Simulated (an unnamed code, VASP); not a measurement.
SnSe in VASP and in the unnamed code

INCAR

```
ALGO = Normal ; EDIFF = 1E-6
ENCUT = 500 ; GGA = PE
GGA_COMPAT = F ; ISIF = 2
ISMEAR = -1 ; LASPH = T
LCHARG = F ; LREAL = F
LWAVE = F ; NBANDS = 50
NELM = 120 ; PREC = Accurate
SIGMA = 0.02
```

Contents of KPOINTS:

```
k-points
0
Gamma
  2 6 6
```

POSCAR

```
SnSe
1.0
   11.6218653487      0.0000000000      0.0000000000
    0.0000000000      4.0881790884      0.0000000000
    0.0000000000      0.0000000000      4.6412022522
Sn Se
4 4
Direct
    0.6190776149      0.7500000000      0.3809678034
    0.8809223851      0.2500000000      0.8809678034
    0.3809223851      0.2500000000      0.6190321966
    0.1190776149      0.7500000000      0.1190321966
    0.1475663010      0.2500000000      0.5124209738
    0.6475663010      0.2500000000      0.9875790262
    0.3524336990      0.7500000000      0.0124209738
    0.8524336990      0.7500000000      0.4875790262
```

Input for the unnamed code:

```yaml
crystal:
  lattice:
    - [11.6218653487, 0.0, 0.0]
    - [0.0, 4.0881790884, 0.0]
    - [0.0, 0.0, 4.6412022522]
  atoms:
    - { symbol: Sn, position: [0.6190776149, 0.75, 0.3809678034] }
    - { symbol: Sn, position: [0.8809223851, 0.25, 0.8809678034] }
    - { symbol: Sn, position: [0.3809223851, 0.25, 0.6190321966] }
    - { symbol: Sn, position: [0.1190776149, 0.75, 0.1190321966] }
    - { symbol: Se, position: [0.147566301, 0.25, 0.5124209738] }
    - { symbol: Se, position: [0.647566301, 0.25, 0.9875790262] }
    - { symbol: Se, position: [0.352433699, 0.75, 0.0124209738] }
    - { symbol: Se, position: [0.852433699, 0.75, 0.4875790262] }
kpoints:
  mp_grid: { grid: [2, 6, 6] }
  band_path:
    path:
      - [0.0, 0.0, 0.0]
      - [0.5, 0.0, 0.0]
      - [0.5, 0.5, 0.0]
      - [0.0, 0.5, 0.0]
      - [0.0, 0.0, 0.5]
      - [0.5, 0.0, 0.5]
      - [0.5, 0.5, 0.5]
      - [0.0, 0.5, 0.5]
      - [0.0, 0.3333333333, 0.0]
      - [0.0, 0.0, 0.320312]
    npoints: 1
hamiltonian:
  xc: pbe
scf:
  occupations: { method: fermi_dirac, width: 0.02 }
  n_extra_bands: 6
output:
  forces: true
  stress: true
  eigenvalues: true
```

Change from the starting cell: hydrostatic strain -1.0%.

Alike in both runs: task single point; functional PBE; k mesh 2 × 6 × 6; occupations fermi-dirac, width 0.02 eV; no spin polarisation.

|  | VASP | unnamed code |
| --- | --- | --- |
| version | VASP 6.6.1 | unnamed code |
| potentials or method | VASP PAW PBE potentials, release 64 (Sn_d, Se) | plane waves, PAW |
| plane-wave cutoff (eV) | 500 | 420 |
| valence electrons in the cell | 80 | 120 |

The unnamed code gave:

| Quantity | Value |
| --- | --- |
| pressure (GPa) | 2.0 |
| traceless stress, the component that is largest in VASP (GPa) | 0.48 |
| rms of the force components (eV/Å) | 0.129 |

Q: Estimate VASP's values.

A: Pressure (GPa): 2.0; traceless stress, the component that is largest in VASP (GPa): 0.48; rms of the force components (eV/Å): 0.138.

Atom by atom the forces differ by 0.010 eV/Å (rms over components). With one functional, cell and mesh, what is left measures potentials, basis and numerics. VASP's potentials hold 80 valence electrons a cell and the unnamed code's 120, so a difference there can come from the potentials and not from the codes.

Cost of the runs:

|  | VASP | unnamed code |
| --- | --- | --- |
| wall time | not given | 11 s |
| run on | 1 core | 2 threads |
| processor | virtual AMD Turin | AMD EPYC 7R13 (Zen 3) |
| launch command | `mpirun -np 1 vasp_std > vasp.out` | `dft run input.yaml --threads 2 --pin off --max-ram 20275MiB --backend cpu --events-out ev --progress --plain --runs-dir out` |

Each time is that of a single run on a shared host, so it is rough. A run may also have computed things that aren't shown. The unnamed code was a development build.
